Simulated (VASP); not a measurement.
# C: elastic constants with PBE

The system is C.

```
CELL_PARAMETERS angstrom
0.00000 1.78584 1.78584
1.78584 0.00000 1.78584
1.78584 1.78584 0.00000
ATOMIC_POSITIONS crystal
C 0.00000 0.00000 0.00000
C 0.25000 0.25000 0.25000
```

```json
{
  "Program": "VASP 6.6.1",
  "Task": "elastic constants",
  "Functional": "PBE",
  "Potentials or basis": "VASP PAW PBE potentials, release 64 (C)",
  "Cutoff": "600 eV",
  "k mesh": "12 × 12 × 12",
  "Occupations": "fermi-dirac, width 0.05 eV",
  "Spin": "no spin polarisation",
  "Dipole correction": "no",
  "Ions in elastic constants": "relaxed",
  "Further INCAR settings": "ALGO = Normal; EDIFF = 1e-08; NBANDS = 11; IBRION = 6; POTIM = 0.015; NSW = 1; ISIF = 3"
}
```

The elastic constants C11, C12, C44 are 1049, 124, 559 GPa. The voigt bulk modulus is 433 GPa and the highest phonon frequency at Γ is 1293 cm⁻¹.

Phonon frequencies in cm⁻¹ (negative: imaginary):
```
              q point           frequencies
(0.000, 0.000, 0.000)  0 0 0 1293 1293 1293
```

Elastic tensor in Voigt notation (GPa, in the Cartesian axes of the cell as first typed):
```
1049  124  124    0    0    0
 124 1049  124    0    0    0
 124  124 1049    0    0    0
   0    0    0  559    0    0
   0    0    0    0  559    0
   0    0    0    0    0  559
```

Clamped-ion elastic tensor (GPa):
```
1049  124  124    0    0    0
 124 1049  124    0    0    0
 124  124 1049    0    0    0
   0    0    0  563    0    0
   0    0    0    0  563    0
   0    0    0    0    0  563
```

It took 5.1 min on 1 thread of Intel Xeon 8481C (shared host), peak memory 0.22 GiB.
